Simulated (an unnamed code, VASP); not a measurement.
**Two plane-wave programs on AlP**

File INCAR:

```
PREC     = Accurate       # precision mode
ENCUT    = 400            # plane-wave cutoff, eV
EDIFF    = 1E-6           # SCF threshold, eV
ISMEAR   = 0              # smearing method
SIGMA    = 0.01           # smearing width, eV
LREAL    = False          # projectors in reciprocal space
LASPH    = True           # aspherical terms in the spheres
NELM     = 120            # most SCF steps
ALGO     = Normal         # electronic algorithm
ISIF     = 2              # what is computed and relaxed
LWAVE    = False          # write WAVECAR
LCHARG   = False          # write CHGCAR
LDIPOL   = True         
IDIPOL   = 3            
DIPOL    = 0.5 0.5 0.333
GGA      = PE             # functional
NBANDS   = 11             # bands
GGA_COMPAT= False        
NELMDL   = -8
```

Contents of KPOINTS:

```
Automatic mesh
0
Gamma
  6 6 1
```

POSCAR

```
AlP
1.0
    3.9177333256      0.0000000000      0.0000000000
   -1.9588666628      3.3928565852      0.0000000000
    0.0000000000      0.0000000000     24.6000000000
Al P
1 1
Direct
    0.3333333333      0.6666666667      0.3332996144
    0.6666666667      0.3333333333      0.3333670523
```

Input for the unnamed code:

```yaml
crystal:
  lattice:
    - [3.9177333256, 0.0, 0.0]
    - [-1.9588666628, 3.3928565852, 0.0]
    - [0.0, 0.0, 24.6]
  atoms:
    - { symbol: Al, position: [0.3333333333, 0.6666666667, 0.3332996144] }
    - { symbol: P, position: [0.6666666667, 0.3333333333, 0.3333670523] }
  periodic: [true, true, false]
kpoints:
  mp_grid: { grid: [6, 6, 1] }
hamiltonian:
  xc: pbe
scf:
  occupations: { method: fixed }
  n_extra_bands: 4
  max_iter: 50
output:
  forces: true
  stress: true
  eigenvalues: true
basis:
  ecutrho_ratio: 12
```

Alike in both runs: task single point; functional PBE; k mesh 6 × 6 × 1; no spin polarisation.

|  | VASP | unnamed code |
| --- | --- | --- |
| version | VASP 6.6.1 | unnamed code |
| potentials or method | VASP PAW PBE potentials, release 64 (Al, P) | plane waves |
| plane-wave cutoff (eV) | 400 | 420 |
| occupations | gaussian, width 0.01 eV | fixed |
| valence electrons in the cell | 8 | 8 |

```tsv
	VASP	unnamed code	unnamed code less VASP
gap on the k mesh at the Fermi level (eV)	2.37	2.37	-0.006
```

Run times:

|  | unnamed code | VASP |
| --- | --- | --- |
| wall time | 2.9 s | not given |
| run on | 4 threads | 1 core |
| processor | Arm Neoverse V1 | Intel Xeon 8259CL |
| launch command | `dft run input.yaml --threads 4 --pin off --max-ram 4608MiB --backend cpu --events-out ev --progress --plain --runs-dir out` | `mpirun -np 1 vasp_std > vasp.out` |

Each run was timed once on a shared host, so it is rough. A time includes anything else that the run computed. The unnamed code was a development build. These times show the scale of the cost.
